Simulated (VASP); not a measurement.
# CdS in VASP: notebook

Aim: see how the results for CdS move with the level of theory and the settings. Levels: revPBE+D3(BJ), revPBE+D4. Tasks: single point.

All numbers are computed with VASP 6.6.1; they aren't measurements. Logs are shortened: lines on timing, memory, paths and dates and some standing lists are left out, and cuts for length are marked.

**1. The cell of the first run**

The typed cell holds 2 atoms: a = 3.702 Å, b = 3.702 Å, c = 3.419 Å, α = 90.00°, β = 90.00°, γ = 120.00°.

**2. Single point, revPBE+D3(BJ)**

Input file INCAR:

```
ALGO = Normal
EDIFF = 1E-6
ENCUT = 520
GGA = RE
ISIF = 2
ISMEAR = -1
IVDW = 12
LASPH = T
LCHARG = F
LREAL = F
LWAVE = F
NBANDS = 16
NELM = 60
PREC = Accurate
SIGMA = 0.05
```

Input file KPOINTS:

```
k-points
0
Gamma
  7 7 5
```

Input file POSCAR:

```
CdS
1.0
    3.7015757256      0.0000000000      0.0000000000
   -1.8507878628      3.2056586124      0.0000000000
    0.0000000000      0.0000000000      3.4190425300
Cd S
1 1
Direct
    0.0000000000      0.0000000000      0.6885420448
    0.6666666667      0.3333333333      0.1884579552
```

Potentials or basis: VASP PAW PBE potentials, release 64 (Cd, S).

On the command line:

```
$ cat potpaw_PBE.64/Cd/POTCAR potpaw_PBE.64/S/POTCAR > POTCAR
$ mpirun -np 1 vasp_std > vasp.out
```

OUTCAR:

```text
EDIFF = 1E-6
   ENCUT = 520
   GGA = RE
   ISIF = 2
   ISMEAR = -1
   IVDW = 12
   LASPH = T
   LREAL = F
   NELM = 60
   PREC = Accurate
 IVDW          = 12

 ion  position               nearest neighbor table
   1  0.000  0.000  0.689-   2 2.74   2 2.74   2 2.74   2 2.74   2 2.74   2 2.74
   2  0.667  0.333  0.188-   1 2.74   1 2.74   1 2.74   1 2.74   1 2.74   1 2.74

  LATTYP: Found a hexagonal cell.
 ALAT       =     3.7015757256
 C/A-ratio  =     0.9236721827

  Lattice vectors:

 A1 = (   3.7015757256,   0.0000000000,   0.0000000000)
 A2 = (  -1.8507878628,   3.2056586124,   0.0000000000)
 A3 = (   0.0000000000,   0.0000000000,   3.4190425300)

Analysis of symmetry for initial positions (statically):
=====================================================================
 Subroutine PRICEL returns:
 Original cell was already a primitive cell.

 Routine SETGRP: Setting up the symmetry group for a
 hexagonal supercell.

 Subroutine GETGRP returns: Found  6 space group operations
 (whereof  6 operations were pure point group operations)
 out of a pool of 24 trial point group operations.

The static configuration has the point symmetry C_3v.

Analysis of symmetry for dynamics (positions and initial velocities):
=====================================================================
 Subroutine PRICEL returns:
 Original cell was already a primitive cell.

 Routine SETGRP: Setting up the symmetry group for a
 hexagonal supercell.

 Subroutine GETGRP returns: Found  6 space group operations
 (whereof  6 operations were pure point group operations)
 out of a pool of 24 trial point group operations.

The dynamic configuration has the point symmetry C_3v.

 Subroutine INISYM returns: Found  6 space group operations
 (whereof  6 operations are pure point group operations),
 and found     1 'primitive' translations

----------------------------------------------------------------------------------------

                                     Primitive cell

  volume of cell :      40.5703

  direct lattice vectors                    reciprocal lattice vectors
     3.701575726  0.000000000  0.000000000     0.270155219  0.155974188  0.000000000
    -1.850787863  3.205658612  0.000000000     0.000000000  0.311948377  0.000000000
     0.000000000  0.000000000  3.419042530     0.000000000  0.000000000  0.292479544

  length of vectors
     3.701575726  3.701575726  3.419042530     0.311948377  0.311948377  0.292479544

  position of ions in fractional coordinates (direct lattice)
     0.000000000  0.000000000  0.688542045
     0.666666667  0.333333333  0.188457955

  ion indices of the primitive-cell ions
   primitive index   ion index
                 1           1
                 2           2

----------------------------------------------------------------------------------------

 KPOINTS: k-points

Automatic generation of k-mesh.
 Grid dimensions read from file:
 generate k-points for:    7    7    5

 Generating k-lattice:

  Cartesian coordinates                     Fractional coordinates (reciprocal lattice)
     0.038593603  0.022282027  0.000000000     0.142857143  0.000000000  0.000000000
     0.000000000  0.044564054  0.000000000     0.000000000  0.142857143  0.000000000
     0.000000000  0.000000000  0.058495909     0.000000000  0.000000000  0.200000000

  Length of vectors
     0.044564054  0.044564054  0.058495909

  Shift w.r.t. Gamma in fractional coordinates (k-lattice)
     0.000000000  0.000000000  0.000000000

 Subroutine IBZKPT returns following result:
 ===========================================

 Found     32 irreducible k-points:

 Following reciprocal coordinates:
            Coordinates               Weight
  0.000000  0.000000  0.000000      1.000000
  0.142857  0.000000  0.000000      6.000000
  0.285714 -0.000000  0.000000      6.000000
  0.428571  0.000000  0.000000      6.000000
  0.142857  0.142857  0.000000      6.000000
  0.285714  0.142857  0.000000     12.000000
[... 16 lines left out ...]
  0.000000  0.142857  0.400000      6.000000
  0.285714 -0.000000  0.400000      6.000000
 [... further k-points ...]
   k-points           NKPTS =     32   k-points in BZ     NKDIM =     32   number of bands    NBANDS=     16
   number of dos      NEDOS =    301   number of ions     NIONS =      2
   total plane-waves  NPLWV =  21952
   dimension x,y,z NGX =    28 NGY =   28 NGZ =   28
   dimension x,y,z NGXF=    56 NGYF=   56 NGZF=   56
   ions per type =               1   1
   NGX,Y,Z   is equivalent  to a cutoff of  12.58, 12.58, 13.61 a.u.
   NGXF,Y,Z  is equivalent  to a cutoff of  25.15, 25.15, 27.23 a.u.
 SYSTEM =  unknown system
   PREC   = accura    normal or accurate (medium, high low for compatibility)
   ISTART =      0    job   : 0-new  1-cont  2-samecut
   ICHARG =      2    charge: 1-file 2-atom 10-const
   ISPIN  =      1    spin polarized calculation?
   LNONCOLLINEAR =      F non collinear calculations
   LSORBIT =      F    spin-orbit coupling
   LASPH  =      T    aspherical Exc in radial PAW
   ENCUT  =  520.0 eV  38.22 Ry    6.18 a.u.   6.88  6.88  6.36*2*pi/ulx,y,z
   NELM   =     60;   NELMIN=  2; NELMDL= -5     # of ELM steps
   EDIFF  = 0.1E-05   stopping-criterion for ELM
   LREAL  =      F    real-space projection
   EDIFFG = 0.1E-04   stopping-criterion for IOM
   NSW    =      0    number of steps for IOM
   IBRION =     -1    ionic relax: 0-MD 1-quasi-New 2-CG
   NFREE  =      0    steps in history (QN), initial steepest desc. (CG)
   ISIF   =      2    stress and relaxation
   ISYM   =      2    0-nonsym 1-usesym 2-fastsym
   POTIM  = 0.5000    time-step for ionic-motion
   TEBEG  =    0.0;   TEEND  =   0.0 temperature during run
   PSTRESS=    0.0 pullay stress
   NELECT =      18.0000    total number of electrons
   NUPDOWN=      -1.0000    fix difference up-down
   EMIN   =  10.00;   EMAX   =-10.00  energy-range for DOS
   EFERMI =   0.00;   METHOD = LEGACY
   ISMEAR =    -1;   SIGMA  =   0.05  broadening in eV -4-tet -1-fermi 0-gaus
   EFERMI_NEDOS =   21; number of points for ismear=-14 and -15
   IALGO  =     38    algorithm
   IMIX   =      4    mixing-type and parameters
     AMIX     =   0.40;   BMIX     =  1.00
     AMIX_MAG =   1.60;   BMIX_MAG =  1.00
  volume/ion in A,a.u.               =      20.29       136.89
  Fermi-wavevector in a.u.,A,eV,Ry     =   1.248618  2.359546 21.212115  1.559046
  Thomas-Fermi vector in A             =   2.382696
   LORBIT       =      0    0 simple, 1 ext, 2 COOP (PROOUT), +10 PAW based schemes
   GGA     = RE    functional components
   LHFCALC =     F    Hartree Fock is set to
   AEXX    =    0.0000 exact exchange contribution
   IVDW    =    12    specifies the selected vdW correction
   LEPSILON=     F    determine dielectric tensor
   LRPA    =     F    only Hartree local field effects (RPA)
 non-spin polarized calculation
  energy-cutoff  :      520.00
  volume of cell :       40.57
 maximum number of plane-waves:      1105
   NGX = 13   NGY = 13   NGZ = 13

 number of electron      17.9999996 magnetization

 Free energy of the ion-electron system (eV)
  ---------------------------------------------------
  ext. energy  EPLUGINS =         0.00000000
  ---------------------------------------------------
  free energy    TOTEN  =        -4.80404275 eV

  energy without entropy =       -4.80263641  energy(sigma->0) =       -4.80333958

 E-fermi :   3.7342     XC(G=0): -10.3121

 val. band max:        3.6717289863   @ k =   0.0000   0.0000   0.0000
 cond. band min:       4.1458746479   @ k =   0.4286   0.1429   0.4000
 fundamental gap:      0.4741456616
 Fermi energy:         3.7341803610

 k-point     1 :       0.0000    0.0000    0.0000
  band No.  band energies     occupation
      1      -9.7435      2.00000
      2      -4.9223      2.00000
      3      -4.8213      2.00000
      4      -4.8213      2.00000
      5      -4.4374      2.00000
      6      -4.4374      2.00000
[... 8 lines left out ...]
     15      16.2809      0.00000
     16      17.3581      0.00000

 k-point     2 :       0.1429    0.0000    0.0000
  band No.  band energies     occupation
      1      -9.5914      2.00000
      2      -4.9314      2.00000
      3      -4.7888      2.00000
      4      -4.7582      2.00000
      5      -4.4927      2.00000
      6      -4.4454      2.00000
[... 8 lines left out ...]
     15      16.5320      0.00000
     16      17.3095      0.00000

 k-point     3 :       0.2857   -0.0000    0.0000
  band No.  band energies     occupation
      1      -9.2154      2.00000
      2      -4.9477      2.00000
      3      -4.6824      2.00000
      4      -4.6097      2.00000
      5      -4.6085      2.00000
      6      -4.4632      2.00000
[... 8 lines left out ...]
     15      16.7715      0.00000
     16      17.2087      0.00000

 k-point     4 :       0.4286    0.0000    0.0000
  band No.  band energies     occupation
      1      -8.8702      2.00000
      2      -4.9220      2.00000
      3      -4.6971      2.00000
      4      -4.5594      2.00000
      5      -4.4791      2.00000
      6      -4.4774      2.00000
[... 8 lines left out ...]
     15      17.1351      0.00000
     16      17.4209      0.00000
[... 324 lines left out ...]
 k-point    22 :       0.1429    0.0000    0.4000
  band No.  band energies     occupation
      1      -8.7160      2.00000
      2      -4.8062      2.00000
      3      -4.7440      2.00000
      4      -4.6492      2.00000
      5      -4.6488      2.00000
      6      -4.5977      2.00000
[... 8 lines left out ...]
     15      14.1898      0.00000
     16      16.5221      0.00000

 k-point    23 :       0.0000    0.1429    0.4000
  band No.  band energies     occupation
      1      -8.7160      2.00000
      2      -4.8062      2.00000
      3      -4.7440      2.00000
      4      -4.6492      2.00000
      5      -4.6488      2.00000
      6      -4.5977      2.00000
[... 8 lines left out ...]
     15      14.1897      0.00000
     16      16.5220      0.00000

 k-point    24 :       0.2857   -0.0000    0.4000
  band No.  band energies     occupation
      1      -8.5554      2.00000
      2      -4.9138      2.00000
      3      -4.7972      2.00000
      4      -4.5351      2.00000
      5      -4.4550      2.00000
      6      -4.3954      2.00000
[... 8 lines left out ...]
     15      15.6327      0.00000
     16      17.3532      0.00000

 [... further k-points ...]

------------------------ aborting loop because EDIFF is reached ----------------------------------------

 Edisp (eV)   -1.48611

 E8    (eV) :    -1.0103

  FORCE on cell =-STRESS in cart. coord.  units (eV):
  Direction    XX          YY          ZZ          XY          YZ          ZX
  --------------------------------------------------------------------------------------
  -------------------------------------------------------------------------------------
  Total       0.08675     0.08675     0.11236     0.00000     0.00000     0.00000
  in kB       3.42582     3.42582     4.43735     0.00000     0.00000     0.00000
  external pressure =        3.76 kB  Pullay stress =        0.00 kB

 VOLUME and BASIS-vectors are now :
 -----------------------------------------------------------------------------
  energy-cutoff  :      520.00
  volume of cell :       40.57
      direct lattice vectors                 reciprocal lattice vectors
     3.701575726  0.000000000  0.000000000     0.270155219  0.155974188  0.000000000
    -1.850787863  3.205658612  0.000000000     0.000000000  0.311948377  0.000000000
     0.000000000  0.000000000  3.419042530     0.000000000  0.000000000  0.292479544

 POSITION                                       TOTAL-FORCE (eV/Angst)
 -----------------------------------------------------------------------------------
      0.00000      0.00000      2.35415         0.000000      0.000000     -0.000536
      1.85079      1.06855      0.64435        -0.000000     -0.000000      0.000536
 -----------------------------------------------------------------------------------
    total drift:                                0.000000     -0.000000     -0.000008

  FREE ENERGIE OF THE ION-ELECTRON SYSTEM (eV)
  ---------------------------------------------------
  free  energy   TOTEN  =        -6.2901565752 eV

  energy  without entropy=       -6.2887502427  energy(sigma->0) =       -6.28945341
```

Run time: 39 s. Hardware: 1 thread of AMD EPYC 7R13, shared host; peak memory 0.14 GiB.

Results:

- Free energy: -6.2902 eV
- Pressure: 0.4 GPa
- Dispersion energy per atom: -0.743 eV

Levels at points of the mesh, in eV from the Fermi level:
| k point | band 7 | band 8 | band 9 | band 10 | band 11 | band 12 |
| --- | --- | --- | --- | --- | --- | --- |
| (0.00, 0.00, 0.00) | -1.50 | -0.85 | -0.85 | -0.06 | 6.59 | 6.66 |

Caveat: the k points lie up to 0.37 Å⁻¹ apart; the PAW data sets were made with another functional, which shifts forces and pressure a little; pairwise dispersion overbinds metals, which lowers pressure and volume.

**3. Single point, revPBE+D4**

This run uses another cell than the first one, of 20.42 Å³/atom, 1.007 times its volume.

Input file INCAR:

```
PREC = Accurate
ENCUT = 520
EDIFF = 1E-6
ISMEAR = -1
SIGMA = 0.05
LREAL = F
LASPH = T
NELM = 80
ALGO = Normal
ISIF = 2
LWAVE = F
LCHARG = T
GGA = RE
IVDW = 13
LELF = T
LVHAR = T
NBANDS = 16
```

Input file KPOINTS:

```
Automatic mesh
0
Gamma
  7 7 5
```

Input file POSCAR:

```
CdS
1.0
    3.7104744110      0.0000000000      0.0000000000
   -1.8552372055      3.2133651000      0.0000000000
    0.0000000000      0.0000000000      3.4249914704
Cd S
1 1
Direct
    0.0000000000      0.0000000000      0.6887423897
    0.6666666667      0.3333333333      0.1882576103
```

Potentials or basis: VASP PAW PBE potentials, release 64 (Cd, S).

On the command line:

```
$ cat potpaw_PBE.64/Cd/POTCAR potpaw_PBE.64/S/POTCAR > POTCAR
$ mpirun -np 1 vasp_std > vasp.out
```

Run time: 42 s. Hardware: 1 thread of AMD EPYC 7R13, shared host; peak memory 0.13 GiB.

Results (log left out):

* Free energy: -6.1969 eV
* Pressure: 0.4 GPa
* Dispersion energy per atom: -0.691 eV

Forces in eV/Å, atoms in the order of the input:
```
Cd   0.000  0.000 -0.003
S    0.000  0.000  0.003
```

Stress tensor (GPa, compression positive):
```
0.35 0.00 0.00
0.00 0.35 0.00
0.00 0.00 0.47
```

Levels at points of the mesh, in eV from the Fermi level:
```tsv
k point	band 6	band 7	band 8	band 9	band 10	band 11	band 12	band 13
(0.00, 0.00, 0.00)	-8.16	-1.48	-0.84	-0.84	-0.08	6.60	6.66	6.66
```

Caveat: the k points lie up to 0.37 Å⁻¹ apart; the PAW data sets were made with another functional, which shifts forces and pressure a little; pairwise dispersion overbinds metals, which lowers pressure and volume.
